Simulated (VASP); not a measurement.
# Ti (P6/mmm) in VASP: further runs

The runs below take Ti through single point, with PBEsol.

Everything below comes from runs of VASP 6.6.1. Logs are shortened: lines on timing, memory, paths and dates and some standing lists are left out, and cuts for length are marked.

### 1 The cell of the first run

It takes space group P6/mmm (No. 191, hexagonal). Conventional cell: a = 4.569 Å, b = 4.569 Å, c = 2.798 Å, α = 90.00°, β = 90.00°, γ = 120.00°. Ti (site symmetry 6/mmm) has 14 Ti at 2.80 to 2.99 Å within 3.7 Å. Within 3.5 Å of Ti (site symmetry -6m2) lie 11 Ti at 2.64 to 2.99 Å.

This isn't the form of Ti at room conditions, which is hcp.

### 2 Single point, PBEsol

INCAR

```
PREC = Accurate
ENCUT = 550
EDIFF = 1E-6
ISMEAR = 0
SIGMA = 0.15
LREAL = F
LASPH = T
NELM = 300
ALGO = All
ISIF = 2
LWAVE = F
LCHARG = F
GGA = PS
NBANDS = 25
GGA_COMPAT = F
ISEARCH = 1
KPAR = 4
```

KPOINTS

```
Automatic mesh
0
Gamma
  12 12 14
```

POSCAR

```
Ti
1.0
    4.5691000000      0.0000000000      0.0000000000
   -2.2845500000      3.9569566724      0.0000000000
    0.0000000000      0.0000000000      2.7983103216
Ti
3
Direct
    0.0000000000      0.0000000000      0.0000000000
    0.3333333333      0.6666666667      0.5000000000
    0.6666666667      0.3333333333      0.5000000000
```

Potentials or basis: VASP PAW PBE potentials, release 64 (Ti_sv).

On the command line:

```
cat potpaw_PBE.64/Ti_sv/POTCAR > POTCAR
mpirun -np 4 vasp_std > vasp.out
```

OUTCAR:

```text
PREC = Accurate
   ENCUT = 550
   EDIFF = 1E-6
   ISMEAR = 0
   LREAL = F
   LASPH = T
   NELM = 300
   ISIF = 2
   GGA = PS

 ion  position               nearest neighbor table
   1  0.000  0.000  0.000-
   2  0.333  0.667  0.500-   3 2.64   3 2.64   3 2.64
   3  0.667  0.333  0.500-   2 2.64   2 2.64   2 2.64

  LATTYP: Found a hexagonal cell.
 ALAT       =     4.5691000000
 C/A-ratio  =     0.6124423457

  Lattice vectors:

 A1 = (   4.5691000000,   0.0000000000,   0.0000000000)
 A2 = (  -2.2845500000,   3.9569566724,   0.0000000000)
 A3 = (   0.0000000000,   0.0000000000,   2.7983103216)

Analysis of symmetry for initial positions (statically):
=====================================================================
 Subroutine PRICEL returns:
 Original cell was already a primitive cell.

 Routine SETGRP: Setting up the symmetry group for a
 hexagonal supercell.

 Subroutine GETGRP returns: Found 24 space group operations
 (whereof 24 operations were pure point group operations)
 out of a pool of 24 trial point group operations.

The static configuration has the point symmetry D_6h.

Analysis of symmetry for dynamics (positions and initial velocities):
=====================================================================
 Subroutine PRICEL returns:
 Original cell was already a primitive cell.

 Routine SETGRP: Setting up the symmetry group for a
 hexagonal supercell.

 Subroutine GETGRP returns: Found 24 space group operations
 (whereof 24 operations were pure point group operations)
 out of a pool of 24 trial point group operations.

The dynamic configuration has the point symmetry D_6h.

 Subroutine INISYM returns: Found 24 space group operations
 (whereof 24 operations are pure point group operations),
 and found     1 'primitive' translations

----------------------------------------------------------------------------------------

                                     Primitive cell

  volume of cell :      50.5927

  direct lattice vectors                    reciprocal lattice vectors
     4.569100000  0.000000000  0.000000000     0.218861483  0.126359736  0.000000000
    -2.284550000  3.956956672  0.000000000     0.000000000  0.252719472  0.000000000
     0.000000000  0.000000000  2.798310322     0.000000000  0.000000000  0.357358507

  length of vectors
     4.569100000  4.569100000  2.798310322     0.252719472  0.252719472  0.357358507

  position of ions in fractional coordinates (direct lattice)
     0.000000000  0.000000000  0.000000000
     0.333333333  0.666666667  0.500000000
     0.666666667  0.333333333  0.500000000

  ion indices of the primitive-cell ions
   primitive index   ion index
                 1           1
                 2           2
                 3           3

----------------------------------------------------------------------------------------

 KPOINTS: Automatic mesh

Automatic generation of k-mesh.
 Grid dimensions read from file:
 generate k-points for:   12   12   14

 Generating k-lattice:

  Cartesian coordinates                     Fractional coordinates (reciprocal lattice)
     0.018238457  0.010529978  0.000000000     0.083333333  0.000000000  0.000000000
     0.000000000  0.021059956  0.000000000     0.000000000  0.083333333  0.000000000
     0.000000000  0.000000000  0.025525608     0.000000000  0.000000000  0.071428571

  Length of vectors
     0.021059956  0.021059956  0.025525608

  Shift w.r.t. Gamma in fractional coordinates (k-lattice)
     0.000000000  0.000000000  0.000000000

 Subroutine IBZKPT returns following result:
 ===========================================

 Found    152 irreducible k-points:

 Following reciprocal coordinates:
            Coordinates               Weight
  0.000000  0.000000  0.000000      1.000000
  0.083333 -0.000000  0.000000      6.000000
  0.166667  0.000000  0.000000      6.000000
  0.250000 -0.000000  0.000000      6.000000
  0.333333 -0.000000  0.000000      6.000000
  0.416667 -0.000000  0.000000      6.000000
[... 16 lines left out ...]
  0.250000 -0.000000  0.071429     12.000000
  0.333333 -0.000000  0.071429     12.000000
 [... further k-points ...]
   k-points           NKPTS =    152   k-points in BZ     NKDIM =    152   number of bands    NBANDS=     25
   number of dos      NEDOS =    301   number of ions     NIONS =      3
   total plane-waves  NPLWV =  31104
   dimension x,y,z NGX =    36 NGY =   36 NGZ =   24
   dimension x,y,z NGXF=    72 NGYF=   72 NGZF=   48
   ions per type =               3
   NGX,Y,Z   is equivalent  to a cutoff of  13.10, 13.10, 14.26 a.u.
   NGXF,Y,Z  is equivalent  to a cutoff of  26.20, 26.20, 28.52 a.u.
 SYSTEM =  unknown system
   PREC   = accura    normal or accurate (medium, high low for compatibility)
   ISTART =      0    job   : 0-new  1-cont  2-samecut
   ICHARG =      2    charge: 1-file 2-atom 10-const
   ISPIN  =      1    spin polarized calculation?
   LNONCOLLINEAR =      F non collinear calculations
   LSORBIT =      F    spin-orbit coupling
   LASPH  =      T    aspherical Exc in radial PAW
   ENCUT  =  550.0 eV  40.42 Ry    6.36 a.u.   8.74  8.74  5.35*2*pi/ulx,y,z
   NELM   =    300;   NELMIN=  2; NELMDL= -5     # of ELM steps
   EDIFF  = 0.1E-05   stopping-criterion for ELM
   LREAL  =      F    real-space projection
[... 7 lines left out ...]
   TEBEG  =    0.0;   TEEND  =   0.0 temperature during run
   PSTRESS=    0.0 pullay stress
   NELECT =      36.0000    total number of electrons
   NUPDOWN=      -1.0000    fix difference up-down
   EMIN   =  10.00;   EMAX   =-10.00  energy-range for DOS
   EFERMI =   0.00;   METHOD = LEGACY
   ISMEAR =     0;   SIGMA  =   0.15  broadening in eV -4-tet -1-fermi 0-gaus
   EFERMI_NEDOS =   21; number of points for ismear=-14 and -15
   IALGO  =     58    algorithm
   IMIX   =      4    mixing-type and parameters
     AMIX     =   0.40;   BMIX     =  1.00
     AMIX_MAG =   1.60;   BMIX_MAG =  1.00
  volume/ion in A,a.u.               =      16.86       113.81
  Fermi-wavevector in a.u.,A,eV,Ry     =   1.461548  2.761925 29.063708  2.136122
  Thomas-Fermi vector in A             =   2.577866
   LORBIT       =      0    0 simple, 1 ext, 2 COOP (PROOUT), +10 PAW based schemes
   GGA     = PS    functional components
   LHFCALC =     F    Hartree Fock is set to
   AEXX    =    0.0000 exact exchange contribution
   IVDW    =     0    specifies the selected vdW correction
   LEPSILON=     F    determine dielectric tensor
   LRPA    =     F    only Hartree local field effects (RPA)
 non-spin polarized calculation
 Gauss-broadening in eV      SIGMA  =   0.15
  energy-cutoff  :      550.00
  volume of cell :       50.59
 maximum number of plane-waves:      1529
 NGX is ok and might be reduce to    36

 number of electron      35.9999991 magnetization

 Free energy of the ion-electron system (eV)
  ---------------------------------------------------
  ext. energy  EPLUGINS =         0.00000000
  ---------------------------------------------------
  free energy    TOTEN  =       -25.05930582 eV

  energy without entropy =      -25.02755647  energy(sigma->0) =      -25.04343114

 E-fermi :   8.3838     XC(G=0): -11.7769

 val. band max:        8.3841885557   @ k =   0.5000  -0.0000   0.2143
 cond. band min:       8.3866162425   @ k =   0.4167   0.1667   0.2857
 fundamental gap:      0.0024276868
 Fermi energy:         8.3838045676

 k-point     1 :       0.0000    0.0000    0.0000
  band No.  band energies     occupation
      1     -48.2114      2.00000
      2     -47.9594      2.00000
      3     -47.7916      2.00000
      4     -24.6321      2.00000
      5     -24.6321      2.00000
      6     -24.5339      2.00000
[... 17 lines left out ...]
     24      10.3623      0.00000
     25      10.3993      0.00000

 k-point     2 :       0.0833   -0.0000    0.0000
  band No.  band energies     occupation
      1     -48.2102      2.00000
      2     -47.9577      2.00000
      3     -47.7944      2.00000
      4     -24.6589      2.00000
      5     -24.6536      2.00000
      6     -24.5065      2.00000
[... 17 lines left out ...]
     24      10.1454      0.00000
     25      10.6089      0.00000

 k-point     3 :       0.1667    0.0000    0.0000
  band No.  band energies     occupation
      1     -48.2072      2.00000
      2     -47.9528      2.00000
      3     -47.8027      2.00000
      4     -24.7046      2.00000
      5     -24.6773      2.00000
      6     -24.4590      2.00000
[... 17 lines left out ...]
     24      10.0228      0.00000
     25      10.8843      0.00000

 k-point     4 :       0.2500   -0.0000    0.0000
  band No.  band energies     occupation
      1     -48.2032      2.00000
      2     -47.9445      2.00000
      3     -47.8154      2.00000
      4     -24.7474      2.00000
      5     -24.6795      2.00000
      6     -24.4138      2.00000
[... 17 lines left out ...]
     24      10.1937      0.00000
     25      11.3836      0.00000
[... 477 lines left out ...]
 k-point    22 :       0.1667    0.0000    0.0714
  band No.  band energies     occupation
      1     -48.2035      2.00000
      2     -47.9502      2.00000
      3     -47.7996      2.00000
      4     -24.6977      2.00000
      5     -24.6716      2.00000
      6     -24.4577      2.00000
[... 17 lines left out ...]
     24      10.0240      0.00000
     25      10.9450      0.00000

 k-point    23 :       0.2500   -0.0000    0.0714
  band No.  band energies     occupation
      1     -48.1997      2.00000
      2     -47.9417      2.00000
      3     -47.8124      2.00000
      4     -24.7397      2.00000
      5     -24.6744      2.00000
      6     -24.4140      2.00000
[... 17 lines left out ...]
     24      10.1785      0.00000
     25      11.2645      0.00000

 k-point    24 :       0.3333   -0.0000    0.0714
  band No.  band energies     occupation
      1     -48.1960      2.00000
      2     -47.9303      2.00000
      3     -47.8279      2.00000
      4     -24.7726      2.00000
      5     -24.6544      2.00000
      6     -24.3793      2.00000
[... 17 lines left out ...]
     24      10.4982      0.00000
     25      11.3878      0.00000

 [... further k-points ...]

------------------------ aborting loop because EDIFF is reached ----------------------------------------

  FORCE on cell =-STRESS in cart. coord.  units (eV):
  Direction    XX          YY          ZZ          XY          YZ          ZX
  --------------------------------------------------------------------------------------
  -------------------------------------------------------------------------------------
  Total       -1.1361894     -1.1361894     -0.4422175      0.0000000     -0.0000000      0.0000000
  in kB      -35.9810208    -35.9810208    -14.0042132      0.0000000     -0.0000000      0.0000000
  external PRESSURE =     -28.6554183 kB  Pullay stress =       0.0000000 kB

 VOLUME and BASIS-vectors are now :
 -----------------------------------------------------------------------------
  energy-cutoff  :      550.00
  volume of cell :       50.59
      direct lattice vectors                 reciprocal lattice vectors
     4.569100000  0.000000000  0.000000000     0.218861483  0.126359736  0.000000000
    -2.284550000  3.956956672  0.000000000     0.000000000  0.252719472  0.000000000
     0.000000000  0.000000000  2.798310322     0.000000000  0.000000000  0.357358507

 POSITION                                       TOTAL-FORCE (eV/Angst)
 -----------------------------------------------------------------------------------
      0.00000      0.00000      0.00000         0.000000      0.000000     -0.000000
     -0.00000      2.63797      1.39916         0.000000      0.000000      0.000000
      2.28455      1.31899      1.39916         0.000000     -0.000000     -0.000000
 -----------------------------------------------------------------------------------
    total drift:                                0.000000      0.000000     -0.000000

  FREE ENERGIE OF THE ION-ELECTRON SYSTEM (eV)
  ---------------------------------------------------
  free  energy   TOTEN  =       -25.0593058153 eV

  energy  without entropy=      -25.0275571214  energy(sigma->0) =      -25.04343147
```

Wall time 2.4 min (4 MPI ranks of Intel Xeon Platinum 8259CL at 2.50GHz (Skylake/Cascade Lake), shared host); peak memory 0.46 GiB.

Results:

```yaml
Free_energy: -25.0593 eV
Pressure: -2.9 GPa
Band_gap_on_the_k_mesh: zero (bands 18 and 19 overlap by 0.27 eV)
```

Stress tensor (GPa, compression positive):
```
-3.60  0.00  0.00
 0.00 -3.60  0.00
 0.00  0.00 -1.40
```

Caveat: the PAW data sets were made with another functional, which shifts forces and pressure a little.

(Continued in part 2 of 2.)
